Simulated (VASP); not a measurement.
# AlP5 (P-6m2) in VASP: a series of runs

AlP5 is run at these levels: PBE; tasks: single point.

Everything below comes from runs of VASP 6.6.1. Logs are shortened: lines on timing, memory, paths and dates and some standing lists are left out, and cuts for length are marked.

## 1. The cell of the first run

The structure is hexagonal, space group P-6m2 (No. 187). The conventional cell has a = 2.729 Å, b = 2.729 Å, c = 13.687 Å, α = 90.00°, β = 90.00°, γ = 120.00°. Within 3.6 Å of Al (site symmetry -6m2) lie 6 Al at 2.73 Å and 6 P at 2.75 Å. Within 3.6 Å of P (site symmetry 3m) lie 9 P at 2.73 to 2.85 Å and 3 Al at 2.75 Å. P (site symmetry 3m) has 12 P at 2.72 to 2.85 Å within 3.6 Å. Within 3.6 Å of P (site symmetry -6m2) lie 12 P at 2.72 to 2.73 Å.

The cell was generated, and may not be a known phase.

## 2. Single point, PBE

The input, INCAR:

```
ALGO = Normal
EDIFF = 1E-6
ENCUT = 520
GGA = PE
ISIF = 2
ISMEAR = 0
LASPH = T
LCHARG = F
LREAL = F
LWAVE = F
NBANDS = 23
NELM = 100
PREC = Accurate
SIGMA = 0.1
```

The input, KPOINTS:

```
k-points
0
Gamma
  6 6 1
```

The input, POSCAR:

```
AlP5
1.0
    2.7286101069      0.0000000000      0.0000000000
   -1.3643050534      2.3630456696      0.0000000000
    0.0000000000      0.0000000000     13.6866963153
Al P
1 5
Direct
    0.0000000000      0.0000000000      0.0000000000
    0.3333333333      0.6666666667      0.8355271740
    0.0000000000      0.0000000000      0.6621286438
    0.3333333333      0.6666666667      0.5000000000
    0.0000000000      0.0000000000      0.3378713562
    0.3333333333      0.6666666667      0.1644728260
```

Potentials or basis: VASP PAW PBE potentials, release 64 (Al, P).

Run with:

```console
$ cat potpaw_PBE.64/Al/POTCAR potpaw_PBE.64/P/POTCAR > POTCAR
$ mpirun -np 1 vasp_std > vasp.out
```

OUTCAR:

```text
EDIFF = 1E-6
   ENCUT = 520
   GGA = PE
   ISIF = 2
   ISMEAR = 0
   LASPH = T
   LREAL = F
   NELM = 100
   PREC = Accurate

 ion  position               nearest neighbor table
   1  0.000  0.000  0.000-   2 2.75   6 2.75   2 2.75   6 2.75   2 2.75   6 2.75
   2  0.333  0.667  0.836-   1 2.75   1 2.75   1 2.75   3 2.85   3 2.85   3 2.85
   3  0.000  0.000  0.662-   4 2.72   4 2.72   4 2.72   2 2.85   2 2.85   2 2.85
   4  0.333  0.667  0.500-   3 2.72   5 2.72   3 2.72   5 2.72   3 2.72   5 2.72
   5  0.000  0.000  0.338-   4 2.72   4 2.72   4 2.72   6 2.85   6 2.85   6 2.85
   6  0.333  0.667  0.164-   1 2.75   1 2.75   1 2.75   5 2.85   5 2.85   5 2.85

  LATTYP: Found a hexagonal cell.
 ALAT       =     2.7286101069
 C/A-ratio  =     5.0159956092

  Lattice vectors:

 A1 = (   2.7286101069,   0.0000000000,   0.0000000000)
 A2 = (  -1.3643050534,   2.3630456696,   0.0000000000)
 A3 = (   0.0000000000,   0.0000000000,  13.6866963153)

Analysis of symmetry for initial positions (statically):
=====================================================================
 Subroutine PRICEL returns:
 Original cell was already a primitive cell.

 Routine SETGRP: Setting up the symmetry group for a
 hexagonal supercell.

 Subroutine GETGRP returns: Found 12 space group operations
 (whereof 12 operations were pure point group operations)
 out of a pool of 24 trial point group operations.

The static configuration has the point symmetry D_3h.

Analysis of symmetry for dynamics (positions and initial velocities):
=====================================================================
 Subroutine PRICEL returns:
 Original cell was already a primitive cell.

 Routine SETGRP: Setting up the symmetry group for a
 hexagonal supercell.

 Subroutine GETGRP returns: Found 12 space group operations
 (whereof 12 operations were pure point group operations)
 out of a pool of 24 trial point group operations.

The dynamic configuration has the point symmetry D_3h.

 Subroutine INISYM returns: Found 12 space group operations
 (whereof 12 operations are pure point group operations),
 and found     1 'primitive' translations

----------------------------------------------------------------------------------------

                                     Primitive cell

  volume of cell :      88.2495

  direct lattice vectors                    reciprocal lattice vectors
     2.728610107  0.000000000  0.000000000     0.366486952  0.211591340  0.000000000
    -1.364305053  2.363045670  0.000000000     0.000000000  0.423182680  0.000000000
     0.000000000  0.000000000 13.686696315     0.000000000  0.000000000  0.073063651

  length of vectors
     2.728610107  2.728610107 13.686696315     0.423182680  0.423182680  0.073063651

  position of ions in fractional coordinates (direct lattice)
     0.000000000  0.000000000  0.000000000
     0.333333333  0.666666667  0.835527174
     0.000000000  0.000000000  0.662128644
     0.333333333  0.666666667  0.500000000
     0.000000000  0.000000000  0.337871356
     0.333333333  0.666666667  0.164472826

  ion indices of the primitive-cell ions
   primitive index   ion index
                 1           1
                 2           2
                 3           3
                 4           4
                 5           5
                 6           6

----------------------------------------------------------------------------------------

 KPOINTS: k-points

Automatic generation of k-mesh.
 Grid dimensions read from file:
 generate k-points for:    6    6    1

 Generating k-lattice:

  Cartesian coordinates                     Fractional coordinates (reciprocal lattice)
     0.061081159  0.035265223  0.000000000     0.166666667 -0.000000000  0.000000000
     0.000000000  0.070530447  0.000000000     0.000000000  0.166666667  0.000000000
     0.000000000  0.000000000  0.073063651     0.000000000  0.000000000  1.000000000

  Length of vectors
     0.070530447  0.070530447  0.073063651

  Shift w.r.t. Gamma in fractional coordinates (k-lattice)
     0.000000000  0.000000000  0.000000000

 Subroutine IBZKPT returns following result:
 ===========================================

 Found      7 irreducible k-points:

 Following reciprocal coordinates:
            Coordinates               Weight
  0.000000  0.000000  0.000000      1.000000
  0.166667 -0.000000  0.000000      6.000000
  0.333333  0.000000  0.000000      6.000000
  0.500000 -0.000000  0.000000      3.000000
  0.166667  0.166667  0.000000      6.000000
  0.333333  0.166667  0.000000     12.000000
  0.333333  0.333333  0.000000      2.000000
   k-points           NKPTS =      7   k-points in BZ     NKDIM =      7   number of bands    NBANDS=     23
   number of dos      NEDOS =    301   number of ions     NIONS =      6
   total plane-waves  NPLWV =  43200
   dimension x,y,z NGX =    20 NGY =   20 NGZ =  108
   dimension x,y,z NGXF=    40 NGYF=   40 NGZF=  216
   ions per type =               1   5
   NGX,Y,Z   is equivalent  to a cutoff of  12.19, 12.19, 13.12 a.u.
   NGXF,Y,Z  is equivalent  to a cutoff of  24.37, 24.37, 26.24 a.u.
 SYSTEM =  unknown system
   PREC   = accura    normal or accurate (medium, high low for compatibility)
   ISTART =      0    job   : 0-new  1-cont  2-samecut
   ICHARG =      2    charge: 1-file 2-atom 10-const
   ISPIN  =      1    spin polarized calculation?
   LNONCOLLINEAR =      F non collinear calculations
   LSORBIT =      F    spin-orbit coupling
   LASPH  =      T    aspherical Exc in radial PAW
   ENCUT  =  520.0 eV  38.22 Ry    6.18 a.u.   5.07  5.07 25.45*2*pi/ulx,y,z
   NELM   =    100;   NELMIN=  2; NELMDL= -5     # of ELM steps
   EDIFF  = 0.1E-05   stopping-criterion for ELM
   LREAL  =      F    real-space projection
   EDIFFG = 0.1E-04   stopping-criterion for IOM
   NSW    =      0    number of steps for IOM
   IBRION =     -1    ionic relax: 0-MD 1-quasi-New 2-CG
   NFREE  =      0    steps in history (QN), initial steepest desc. (CG)
   ISIF   =      2    stress and relaxation
   ISYM   =      2    0-nonsym 1-usesym 2-fastsym
   POTIM  = 0.5000    time-step for ionic-motion
   TEBEG  =    0.0;   TEEND  =   0.0 temperature during run
   PSTRESS=    0.0 pullay stress
   NELECT =      28.0000    total number of electrons
   NUPDOWN=      -1.0000    fix difference up-down
   EMIN   =  10.00;   EMAX   =-10.00  energy-range for DOS
   EFERMI =   0.00;   METHOD = LEGACY
   ISMEAR =     0;   SIGMA  =   0.10  broadening in eV -4-tet -1-fermi 0-gaus
   EFERMI_NEDOS =   21; number of points for ismear=-14 and -15
   IALGO  =     38    algorithm
   IMIX   =      4    mixing-type and parameters
     AMIX     =   0.40;   BMIX     =  1.00
     AMIX_MAG =   1.60;   BMIX_MAG =  1.00
  volume/ion in A,a.u.               =      14.71        99.26
  Fermi-wavevector in a.u.,A,eV,Ry     =   1.116581  2.110031 16.963096  1.246752
  Thomas-Fermi vector in A             =   2.253196
   LORBIT       =      0    0 simple, 1 ext, 2 COOP (PROOUT), +10 PAW based schemes
   GGA     = PE    functional components
   LHFCALC =     F    Hartree Fock is set to
   AEXX    =    0.0000 exact exchange contribution
   IVDW    =     0    specifies the selected vdW correction
   LEPSILON=     F    determine dielectric tensor
   LRPA    =     F    only Hartree local field effects (RPA)
 non-spin polarized calculation
 Gauss-broadening in eV      SIGMA  =   0.10
  energy-cutoff  :      520.00
  volume of cell :       88.25
 maximum number of plane-waves:      2390
   NGX = 11   NGY = 11   NGZ = 51

 number of electron      27.9999997 magnetization

 Free energy of the ion-electron system (eV)
  ---------------------------------------------------
  ext. energy  EPLUGINS =         0.00000000
  ---------------------------------------------------
  free energy    TOTEN  =       -27.01482026 eV

  energy without entropy =      -27.00755154  energy(sigma->0) =      -27.01118590

 E-fermi :   9.5284     XC(G=0): -11.2872

 val. band max:        9.3107885443   @ k =   0.3333   0.3333   0.0000
 cond. band min:       9.6260658298   @ k =   0.3333   0.1667   0.0000
 fundamental gap:      0.3152772855
 Fermi energy:         9.5283579581

 k-point     1 :       0.0000    0.0000    0.0000
  band No.  band energies     occupation
      1      -6.6012      2.00000
      2      -5.6462      2.00000
      3      -5.1272      2.00000
      4      -3.7894      2.00000
      5      -2.5032      2.00000
      6       0.7862      2.00000
[... 15 lines left out ...]
     22      17.4958      0.00000
     23      20.3656      0.00000

 k-point     2 :       0.1667   -0.0000    0.0000
  band No.  band energies     occupation
      1      -5.9073      2.00000
      2      -4.9555      2.00000
      3      -4.4349      2.00000
      4      -3.1088      2.00000
      5      -1.8231      2.00000
      6       1.4786      2.00000
[... 15 lines left out ...]
     22      16.9145      0.00000
     23      17.0852      0.00000

 k-point     3 :       0.3333    0.0000    0.0000
  band No.  band energies     occupation
      1      -3.8598      2.00000
      2      -2.9221      2.00000
      3      -2.4029      2.00000
      4      -1.1247      2.00000
      5       0.1281      2.00000
      6       3.3945      2.00000
[... 15 lines left out ...]
     22      14.2829      0.00000
     23      14.8644      0.00000

 k-point     4 :       0.5000   -0.0000    0.0000
  band No.  band energies     occupation
      1      -1.1678      2.00000
      2      -0.2966      2.00000
      3       0.0793      2.00000
      4       0.2182      2.00000
      5       0.6823      2.00000
      6       2.2559      2.00000
[... 15 lines left out ...]
     22      13.4271      0.00000
     23      13.7616      0.00000

 k-point     5 :       0.1667    0.1667    0.0000
  band No.  band energies     occupation
      1      -4.5340      2.00000
      2      -3.5906      2.00000
      3      -3.0692      2.00000
      4      -1.7706      2.00000
      5      -0.4950      2.00000
      6       2.8235      2.00000
[... 15 lines left out ...]
     22      14.8920      0.00000
     23      15.8324      0.00000

 k-point     6 :       0.3333    0.1667    0.0000
  band No.  band energies     occupation
      1      -1.8968      2.00000
      2      -0.9884      2.00000
      3      -0.4993      2.00000
      4       0.6499      2.00000
      5       1.4598      2.00000
      6       3.1660      2.00000
[... 15 lines left out ...]
     22      13.3567      0.00000
     23      14.6302      0.00000

 k-point     7 :       0.3333    0.3333    0.0000
  band No.  band energies     occupation
      1       0.6853      2.00000
      2       0.8102      2.00000
      3       1.3583      2.00000
      4       1.3774      2.00000
      5       1.4762      2.00000
      6       3.4422      2.00000
[... 15 lines left out ...]
     22      13.1319      0.00000
     23      13.3211      0.00000

------------------------ aborting loop because EDIFF is reached ----------------------------------------

  FORCE on cell =-STRESS in cart. coord.  units (eV):
  Direction    XX          YY          ZZ          XY          YZ          ZX
  --------------------------------------------------------------------------------------
  -------------------------------------------------------------------------------------
  Total       -0.1163574     -0.1163574      0.0058978     -0.0000000      0.0000000     -0.0000000
  in kB       -2.1124789     -2.1124789      0.1070753     -0.0000000      0.0000000     -0.0000000
  external PRESSURE =      -1.3726275 kB  Pullay stress =       0.0000000 kB

 VOLUME and BASIS-vectors are now :
 -----------------------------------------------------------------------------
  energy-cutoff  :      520.00
  volume of cell :       88.25
      direct lattice vectors                 reciprocal lattice vectors
     2.728610107  0.000000000  0.000000000     0.366486952  0.211591340  0.000000000
    -1.364305053  2.363045670  0.000000000     0.000000000  0.423182680  0.000000000
     0.000000000  0.000000000 13.686696315     0.000000000  0.000000000  0.073063651

 POSITION                                       TOTAL-FORCE (eV/Angst)
 -----------------------------------------------------------------------------------
      0.00000      0.00000      0.00000         0.000000     -0.000000      0.000000
     -0.00000      1.57536     11.43561         0.000000     -0.000000      0.013968
      0.00000      0.00000      9.06235         0.000000     -0.000000      0.013673
     -0.00000      1.57536      6.84335        -0.000000      0.000000      0.000000
      0.00000      0.00000      4.62434         0.000000     -0.000000     -0.013673
     -0.00000      1.57536      2.25109         0.000000     -0.000000     -0.013968
 -----------------------------------------------------------------------------------
    total drift:                               -0.000000      0.000000     -0.000000

  FREE ENERGIE OF THE ION-ELECTRON SYSTEM (eV)
  ---------------------------------------------------
  free  energy   TOTEN  =       -27.0148202582 eV

  energy  without entropy=      -27.0075515410  energy(sigma->0) =      -27.01118590
```

Run time: 10 s. Hardware: 1 thread of Intel Xeon 6975P-C (Granite Rapids), shared host; peak memory 0.19 GiB.

What came out:

- Free energy: -27.0148 eV
- Pressure: -0.1 GPa
- Largest force: 0.014 eV/Å
- Band gap on the k mesh: zero (bands 14 and 15 overlap by 8.22 eV)

Forces in eV/Å, atoms in the order of the input:
```
Al   0.000  0.000  0.000
P    0.000  0.000  0.014
P    0.000  0.000  0.014
P    0.000  0.000  0.000
P    0.000  0.000 -0.014
P    0.000  0.000 -0.014
```

Levels at points of the mesh, in eV from the Fermi level:
```csv
k point,band 10,band 11,band 12,band 13,band 14,band 15,band 16,band 17,band 18,band 19
"(0.00, 0.00, 0.00)",2.10,3.21,4.94,4.94,5.59,5.59,5.90,5.90,6.35,6.35
"(0.50, 0.00, 0.00)",-5.16,-3.15,-2.71,-1.79,-0.62,0.99,1.13,1.76,1.82,2.33
```

Caveat: the k points lie up to 0.46 Å⁻¹ apart, too coarse for converged energies and pressures of a metal.

(Part 1 of 2 ends here.)

The gap in the log of VASP goes by the Fermi energy; the results here count the filled bands.